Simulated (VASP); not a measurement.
Sc5Al11N16:

```
Al Sc N
1.0
     6.44000    0.00000    0.00000
    -3.22000    5.57720    0.00000
     0.00000    0.00000   10.00000
Al Sc N
11 5 16
Direct
  0.33333 0.16667 0.75000
  0.16667 0.83333 0.00000
  0.33333 0.66667 0.25000
  0.33333 0.66667 0.75000
  0.66667 0.33333 0.00000
  0.83333 0.16667 0.25000
  0.66667 0.33333 0.50000
  0.83333 0.16667 0.75000
  0.66667 0.83333 0.00000
  0.66667 0.83333 0.50000
  0.83333 0.66667 0.75000
  0.16667 0.33333 0.00000
  0.33333 0.16667 0.25000
  0.16667 0.33333 0.50000
  0.16667 0.83333 0.50000
  0.83333 0.66667 0.25000
  0.16667 0.33333 0.19100
  0.33333 0.16667 0.44100
  0.16667 0.33333 0.69100
  0.33333 0.16667 0.94100
  0.16667 0.83333 0.19100
  0.33333 0.66667 0.44100
  0.16667 0.83333 0.69100
  0.33333 0.66667 0.94100
  0.66667 0.33333 0.19100
  0.83333 0.16667 0.44100
  0.66667 0.33333 0.69100
  0.83333 0.16667 0.94100
  0.66667 0.83333 0.19100
  0.83333 0.66667 0.44100
  0.66667 0.83333 0.69100
  0.83333 0.66667 0.94100
```

| Quantity | Value |
| --- | --- |
| Program | VASP 6.6.1 |
| Task | relaxation of cell and atoms |
| Functional | PBEsol |
| Potentials or basis | VASP PAW PBE potentials, release 64 (Al, Sc_sv, N) |
| Cutoff | 600 eV |
| k mesh | 4 × 4 × 3 |
| Occupations | gaussian, width 0.01 eV |
| Spin | no spin polarisation |

At the start: pressure 8.8 GPa; volume 11.22 Å³/atom.

Problem. Where does the relaxation end?

Solution. Over 22 steps the energy falls by 102.9 meV/atom and the volume is 11.53 Å³/atom (+2.7 %); space group P1 (No. 1, to 0.1 Å) before and after.

Step by step:
| step | energy change (eV) | largest force (eV/Å) | pressure (GPa) | volume (Å³) |
| --- | --- | --- | --- | --- |
| 1 | 0.0000 | 4.0072 | 8.76 | 359.17 |
| 2 | -2.0092 | 1.5724 | -9.30 | 391.99 |
| 3 | -2.7528 | 1.1383 | -4.22 | 379.68 |
| 4 | -3.1728 | 0.5459 | 0.94 | 367.60 |
| 5 | -3.1774 | 0.4302 | 0.41 | 368.71 |
| 6 | -3.2464 | 0.2575 | 0.27 | 368.82 |
| 7 | -3.2510 | 0.3486 | 0.24 | 368.86 |
| 8 | -3.2787 | 0.1183 | -0.32 | 369.79 |
| 9 | -3.2794 | 0.1403 | -0.41 | 369.96 |
| 10 | -3.2873 | 0.0936 | 0.18 | 368.67 |
| 11 | -3.2873 | 0.0943 | 0.18 | 368.66 |
| 12 | -3.2896 | 0.0507 | -0.02 | 369.02 |
| 13 | -3.2897 | 0.0575 | -0.06 | 369.08 |
| 14 | -3.2910 | 0.0373 | -0.03 | 369.03 |
| 15 | -3.2912 | 0.0475 | -0.02 | 369.00 |
| 16 | -3.2918 | 0.0293 | 0.03 | 368.86 |
| 17 | -3.2918 | 0.0282 | 0.03 | 368.87 |
| 18 | -3.2920 | 0.0160 | -0.03 | 368.96 |
| 19 | -3.2920 | 0.0162 | -0.02 | 368.96 |
| 20 | -3.2921 | 0.0116 | 0.00 | 368.89 |
| 21 | -3.2921 | 0.0133 | 0.01 | 368.87 |
| 22 | -3.2922 | 0.0086 | 0.02 | 368.86 |

Final structure:
```
CELL_PARAMETERS angstrom
6.52433 0.00452 0.01094
-3.25825 5.61313 -0.00526
0.01719 0.00040 10.06801
ATOMIC_POSITIONS crystal
Al 0.33752 0.16669 0.75525
Al 0.17058 0.83212 0.99327
Al 0.33753 0.67022 0.24576
Al 0.33903 0.67239 0.75350
Al 0.66861 0.32920 0.99343
Al 0.82688 0.16386 0.24989
Al 0.66626 0.33334 0.50451
Al 0.82672 0.16254 0.74879
Al 0.66279 0.83840 0.99727
Al 0.66490 0.83234 0.50022
Al 0.83072 0.66722 0.75289
Sc 0.16019 0.33429 0.99068
Sc 0.34101 0.16625 0.23991
Sc 0.16676 0.33466 0.49686
Sc 0.16823 0.83188 0.50223
Sc 0.83105 0.66493 0.24005
N 0.15459 0.33966 0.20133
N 0.35305 0.17555 0.44569
N 0.16723 0.33366 0.71030
N 0.34375 0.16029 0.94542
N 0.17522 0.82003 0.18294
N 0.35453 0.67843 0.43480
N 0.16572 0.83276 0.70879
N 0.34595 0.68670 0.93930
N 0.68186 0.32403 0.17930
N 0.81109 0.15683 0.44160
N 0.66723 0.33450 0.69611
N 0.81096 0.15462 0.93449
N 0.65734 0.84462 0.18550
N 0.81576 0.65746 0.44861
N 0.66599 0.83217 0.69190
N 0.83094 0.66838 0.94544
```

Caveat: the PAW data sets were made with another functional, which shifts forces and pressure a little.

Time and hardware: the PBEsol cell relaxation behind this (32 atoms in its input) took 82 min of wall time on 4 MPI ranks of Intel Xeon 6975P-C (Granite Rapids). Launch command: `mpirun -np 4 vasp_std > vasp.out`. The host was shared with other jobs.
